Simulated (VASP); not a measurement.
Crystal: Mg3Sb2.

```xyz
5
Lattice="4.5512 0.0000 0.0000 -2.2756 3.9415 0.0000 0.0000 0.0000 7.1954" Properties=species:S:1:pos:R:3 pbc="T T T"
Sb    2.2756    1.3138    5.5045
Sb    0.0000    2.6277    1.6909
Mg    0.0000    0.0000    0.0000
Mg    2.2756    1.3138    2.6623
Mg    0.0000    2.6277    4.5331
```

This cell differs from its parent crystal: volume scaled by 0.98.

Base run:

```yaml
Program: VASP 6.6.1
Functional: PBEsol
Potentials_or_basis: VASP PAW PBE potentials, release 64 (Sb, Mg)
Cutoff: 600 eV
k_mesh: 7 × 7 × 4
Occupations: fermi-dirac, width 0.05 eV
Spin: no spin polarisation
```

Its results: band gap on the k mesh 0.37 eV, indirect (least direct gap 1.23 eV); pressure 0.6 GPa; largest force 0.546 eV/Å.

Q: The run is repeated on the same cell with these changes: functional from PBEsol to PBE. What comes out?

A: Band gap on the k mesh 0.37 eV, indirect (least direct gap 1.28 eV); pressure 2.0 GPa; largest force 0.569 eV/Å.

PBE binds less tightly than PBEsol, so the same cell stands under more pressure.

Caveats: spin-orbit coupling is left out, which moves the levels of the heavy elements; the PAW data sets were made with another functional, which shifts forces and pressure a little (some runs).

A k mesh can miss the band edges.

Wall-clock times with 5 atoms in the input: PBE single point, 32 s on one MPI rank of Intel Xeon 6975P-C (Granite Rapids); PBEsol single point, 56 s on one MPI rank of Intel Xeon Platinum 8175M (Skylake/Cascade Lake). Launch command: `mpirun -np 1 vasp_std > vasp.out`. This isn't a like-for-like benchmark. The hosts were shared with other jobs, which can slow a run.
